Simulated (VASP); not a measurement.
A run of VASP 6.6.1 is set up as follows.

The input INCAR:

```
SYSTEM = Tb2GeO
PREC = Accurate ; ENCUT = 600
EDIFF = 1E-7 ; ISMEAR = 0
SIGMA = 0.2 ; LREAL = .False.
LASPH = .True. ; NELM = 200
ALGO = Normal ; ISIF = 3
LWAVE = .False. ; LCHARG = .False.
GGA = PE ; IBRION = 2
NSW = 80 ; EDIFFG = -0.025
GGA_COMPAT = .False. ; NELMIN = 4
LMAXMIX = 6 ; KPAR = 4
```

File KPOINTS:

```
Automatic mesh
0
Gamma
  6 6 6
  0 0 0
```

The input POSCAR:

```
Tb2GeO
1.0
    0.0061366399     -0.0273372296      6.1481486677
   -3.5929384277      3.5894419639      3.0533196680
   -3.6982016831     -3.7220424489      3.0872192484
Tb Ge O
4 2 2
Direct
    0.1573693250      0.4994685677      0.1874177376
    0.8573264368      0.4941976868      0.8284833073
    0.3499889036      0.8027327330      0.5017464608
    0.6729147155      0.2060345028      0.4783466576
    0.7777759393      0.9835494529      0.9759875055
    0.2303332495     -0.0020486659      0.9976166177
    0.2335249835      0.4928702264      0.5075882198
    0.7207664468      0.5231954964      0.5228134936
```

Potentials or basis: VASP PAW PBE potentials, release 64 (Tb_3, Ge_d, O), 4f in core.

Command:

```sh
$ cat potpaw_PBE.64/Tb_3/POTCAR potpaw_PBE.64/Ge_d/POTCAR potpaw_PBE.64/O/POTCAR > POTCAR
$ mpirun -np 4 vasp_std > vasp.out
```

**Question.** Predict the space group after relaxing (to 0.1 Å).

**Answer.** I4/mcm (No. 140).

**Question.** What does it give for the relaxed volume?

**Answer.** 20.74 Å³/atom.

**Question.** Estimate the relaxed cell.

**Answer.** a = 6.021 Å, b = 6.053 Å, c = 6.051 Å, α = 75.66°, β = 60.16°, γ = 60.15°.

**Question.** Predict the band gap on the k mesh.

**Answer.** Zero (bands 38 and 39 overlap by 0.20 eV).

Forces on the atoms (eV/Å):
```
Tb   0.003  0.017  0.001
Tb  -0.005 -0.014 -0.003
Tb  -0.006 -0.007  0.011
Tb   0.016  0.005  0.006
Ge  -0.003 -0.002 -0.011
Ge   0.002  0.000  0.014
O   -0.002  0.007  0.005
O   -0.005 -0.006 -0.022
```

Caveat: spin-orbit coupling is left out, which moves the levels of the heavy elements; the 4f electrons are frozen in the core, so they carry no moment and show no levels; the run has no spin polarisation. Spin polarisation is off, so any magnetic state and its effect on volume and gap are missing.

Cost: the PBE cell relaxation behind this (8 atoms in its input) took 35 min of wall time on 4 MPI ranks of AMD EPYC 9R45 (Zen 5). The host was shared with other jobs.
